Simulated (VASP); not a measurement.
# Al (Fm-3m) in VASP: single point with PBE

Aim: the single point of Al with PBE.

Everything below comes from runs of VASP 6.6.1. Logs are shortened: lines on timing, memory, paths and dates and some standing lists are left out, and cuts for length are marked.

## (1) The cell of the first run

Symmetry: Fm-3m, No. 225, cubic system. The conventional cell has a = 4.041 Å, b = 4.041 Å, c = 4.041 Å, α = 90.00°, β = 90.00°, γ = 90.00°. Al (site symmetry m-3m) has 12 Al at 2.86 Å within 3.8 Å.

## (2) Single point, PBE

Input file INCAR:

```
SYSTEM = Al
ALGO = Normal
EDIFF = 1E-6
ENCUT = 500
GGA = PE
GGA_COMPAT = .FALSE.
ISIF = 2
ISMEAR = 0
LASPH = .TRUE.
LCHARG = .FALSE.
LREAL = .FALSE.
LWAVE = .FALSE.
NBANDS = 8
NELM = 120
PREC = Accurate
SIGMA = 0.1
```

Input file KPOINTS:

```
k-points
0
G
  18 18 18
  0 0 0
```

Input file POSCAR:

```
Al
1.0
    0.0000000000      2.0204029338      2.0204029338
    2.0204029338      0.0000000000      2.0204029338
    2.0204029338      2.0204029338      0.0000000000
Al
1
Direct
    0.0000000000      0.0000000000      0.0000000000
```

Potentials or basis: VASP PAW PBE potentials, release 64 (Al).

Started as:

```sh
> cat potpaw_PBE.64/Al/POTCAR > POTCAR
> mpirun -np 1 vasp_std > vasp.out
```

OUTCAR:

```text
SYSTEM = Al
   EDIFF = 1E-6
   ENCUT = 500
   GGA = PE
   ISIF = 2
   ISMEAR = 0
   LASPH = .TRUE.
   LREAL = .FALSE.
   NELM = 120
   PREC = Accurate

 ion  position               nearest neighbor table
   1  0.000  0.000  0.000-

  LATTYP: Found a face centered cubic cell.
 ALAT       =     4.0408058676

  Lattice vectors:

 A1 = (   0.0000000000,   2.0204029338,   2.0204029338)
 A2 = (   2.0204029338,   0.0000000000,   2.0204029338)
 A3 = (   2.0204029338,   2.0204029338,   0.0000000000)

Analysis of symmetry for initial positions (statically):
=====================================================================
 Subroutine PRICEL returns:
 Original cell was already a primitive cell.

 Routine SETGRP: Setting up the symmetry group for a
 face centered cubic supercell.

 Subroutine GETGRP returns: Found 48 space group operations
 (whereof 48 operations were pure point group operations)
 out of a pool of 48 trial point group operations.

The static configuration has the point symmetry O_h .

Analysis of symmetry for dynamics (positions and initial velocities):
=====================================================================
 Subroutine PRICEL returns:
 Original cell was already a primitive cell.

 Routine SETGRP: Setting up the symmetry group for a
 face centered cubic supercell.

 Subroutine GETGRP returns: Found 48 space group operations
 (whereof 48 operations were pure point group operations)
 out of a pool of 48 trial point group operations.

The dynamic configuration has the point symmetry O_h .

 Subroutine INISYM returns: Found 48 space group operations
 (whereof 48 operations are pure point group operations),
 and found     1 'primitive' translations

----------------------------------------------------------------------------------------

                                     Primitive cell

  volume of cell :      16.4947

  direct lattice vectors                    reciprocal lattice vectors
     0.000000000  2.020402934  2.020402934    -0.247475388  0.247475388  0.247475388
     2.020402934  0.000000000  2.020402934     0.247475388 -0.247475388  0.247475388
     2.020402934  2.020402934  0.000000000     0.247475388  0.247475388 -0.247475388

  length of vectors
     2.857281230  2.857281230  2.857281230     0.428639946  0.428639946  0.428639946

[... 77 lines left out ...]
   NELM   =    120;   NELMIN=  2; NELMDL= -5     # of ELM steps
   EDIFF  = 0.1E-05   stopping-criterion for ELM
   LREAL  =      F    real-space projection
   EDIFFG = 0.1E-04   stopping-criterion for IOM
   NSW    =      0    number of steps for IOM
   IBRION =     -1    ionic relax: 0-MD 1-quasi-New 2-CG
   NFREE  =      0    steps in history (QN), initial steepest desc. (CG)
   ISIF   =      2    stress and relaxation
   ISYM   =      2    0-nonsym 1-usesym 2-fastsym
   POTIM  = 0.5000    time-step for ionic-motion
   TEBEG  =    0.0;   TEEND  =   0.0 temperature during run
   PSTRESS=    0.0 pullay stress
   NELECT =       3.0000    total number of electrons
   NUPDOWN=      -1.0000    fix difference up-down
   EMIN   =  10.00;   EMAX   =-10.00  energy-range for DOS
   EFERMI =   0.00;   METHOD = LEGACY
   ISMEAR =     0;   SIGMA  =   0.10  broadening in eV -4-tet -1-fermi 0-gaus
   EFERMI_NEDOS =   21; number of points for ismear=-14 and -15
   IALGO  =     38    algorithm
   IMIX   =      4    mixing-type and parameters
     AMIX     =   0.40;   BMIX     =  1.00
     AMIX_MAG =   1.60;   BMIX_MAG =  1.00
  volume/ion in A,a.u.               =      16.49       111.31
  Fermi-wavevector in a.u.,A,eV,Ry     =   0.927543  1.752802 11.705575  0.860336
  Thomas-Fermi vector in A             =   2.053624
   LORBIT       =      0    0 simple, 1 ext, 2 COOP (PROOUT), +10 PAW based schemes
   GGA     = PE    functional components
   LHFCALC =     F    Hartree Fock is set to
   AEXX    =    0.0000 exact exchange contribution
   IVDW    =     0    specifies the selected vdW correction
   LEPSILON=     F    determine dielectric tensor
   LRPA    =     F    only Hartree local field effects (RPA)
 non-spin polarized calculation
 Gauss-broadening in eV      SIGMA  =   0.10
  energy-cutoff  :      500.00
  volume of cell :       16.49
 maximum number of plane-waves:       444
 NGX is ok and might be reduce to    24

 number of electron       3.0000000 magnetization

 Free energy of the ion-electron system (eV)
  ---------------------------------------------------
  ext. energy  EPLUGINS =         0.00000000
  ---------------------------------------------------
  free energy    TOTEN  =        -3.74452416 eV

  energy without entropy =       -3.74159757  energy(sigma->0) =       -3.74306086

 E-fermi :   7.9948     XC(G=0): -10.1977

 val. band max:        7.9882798652   @ k =  -0.2778   0.2778   0.0556
 cond. band min:       7.9954104956   @ k =  -0.2778   0.5000   0.2222
 fundamental gap:      0.0071306304
 Fermi energy:         7.9948145025

 k-point     1 :       0.0000    0.0000    0.0000
  band No.  band energies     occupation
      1      -3.1330      2.00000
      2      20.6247      0.00000
      3      20.6247      0.00000
      4      20.6247      0.00000
      5      22.1190      0.00000
      6      22.1190      0.00000
      7      22.1190      0.00000
      8      24.4718      0.00000
[... 243 lines left out ...]
 k-point    24 :      -0.2222    0.0556    0.0000
  band No.  band energies     occupation
      1      -1.4915      2.00000
      2      11.8452      0.00000
      3      17.2904      0.00000
      4      20.1425      0.00000
      5      21.8884      0.00000
      6      22.9393      0.00000
      7      23.3867      0.00000
      8      25.5893      0.00000

 [... further k-points ...]

------------------------ aborting loop because EDIFF is reached ----------------------------------------

  FORCE on cell =-STRESS in cart. coord.  units (eV):
  Direction    XX          YY          ZZ          XY          YZ          ZX
  --------------------------------------------------------------------------------------
  -------------------------------------------------------------------------------------
  Total       -0.0008624     -0.0008624     -0.0008624      0.0000000     -0.0000000      0.0000000
  in kB       -0.0837694     -0.0837694     -0.0837694      0.0000000     -0.0000000      0.0000000
  external PRESSURE =      -0.0837694 kB  Pullay stress =       0.0000000 kB

 VOLUME and BASIS-vectors are now :
 -----------------------------------------------------------------------------
  energy-cutoff  :      500.00
  volume of cell :       16.49
      direct lattice vectors                 reciprocal lattice vectors
     0.000000000  2.020402934  2.020402934    -0.247475388  0.247475388  0.247475388
     2.020402934  0.000000000  2.020402934     0.247475388 -0.247475388  0.247475388
     2.020402934  2.020402934  0.000000000     0.247475388  0.247475388 -0.247475388

 POSITION                                       TOTAL-FORCE (eV/Angst)
 -----------------------------------------------------------------------------------
      0.00000      0.00000      0.00000        -0.000000     -0.000000     -0.000000
 -----------------------------------------------------------------------------------
    total drift:                               -0.000000      0.000000      0.000000

  FREE ENERGIE OF THE ION-ELECTRON SYSTEM (eV)
  ---------------------------------------------------
  free  energy   TOTEN  =        -3.7445241643 eV

  energy  without entropy=       -3.7415975656  energy(sigma->0) =       -3.74306086
```

OSZICAR:

```text
N       E                     dE             d eps       ncg     rms          rms(c)
DAV:   1    -0.240175771302E+01   -0.24018E+01   -0.84493E+02  3128   0.198E+02
DAV:   2    -0.376009990934E+01   -0.13583E+01   -0.13247E+01  4304   0.184E+01
DAV:   3    -0.376698324140E+01   -0.68833E-02   -0.68669E-02  4144   0.147E+00
DAV:   4    -0.376699792359E+01   -0.14682E-04   -0.14681E-04  4776   0.570E-02
DAV:   5    -0.376699793532E+01   -0.11729E-07   -0.11584E-07  4160   0.116E-03    0.130E+00
DAV:   6    -0.375400975768E+01    0.12988E-01   -0.16483E-03  4200   0.193E-01    0.758E-01
DAV:   7    -0.374453096820E+01    0.94788E-02   -0.49381E-03  3992   0.313E-01    0.147E-01
DAV:   8    -0.374452607816E+01    0.48900E-05   -0.13249E-05  4472   0.260E-02    0.815E-03
DAV:   9    -0.374452452254E+01    0.15556E-05   -0.85541E-07  4432   0.407E-03    0.675E-04
DAV:  10    -0.374452416430E+01    0.35823E-06   -0.35284E-09  2744   0.418E-04
   1 F= -.37445242E+01 E0= -.37430609E+01  d E =-.292660E-02
```

It took 8.9 s on 1 thread of Intel Xeon 8481C, shared host; peak memory 0.14 GiB.

Results:

```yaml
Free_energy: -3.7445 eV
Pressure: 0.0 GPa
Band_gap_on_the_k_mesh: zero (an odd number of electrons rules out a gap without spin polarisation)
```

Levels at points of the mesh, in eV from the Fermi level:
```
           k point  band 1  band 2  band 3  band 4
(0.00, 0.00, 0.00)  -11.13   12.63   12.63   12.63
(0.50, 0.00, 0.00)   -4.59   -4.37   11.42   11.42
(0.50, 0.50, 0.00)   -2.92   -1.59    5.27    5.60
```
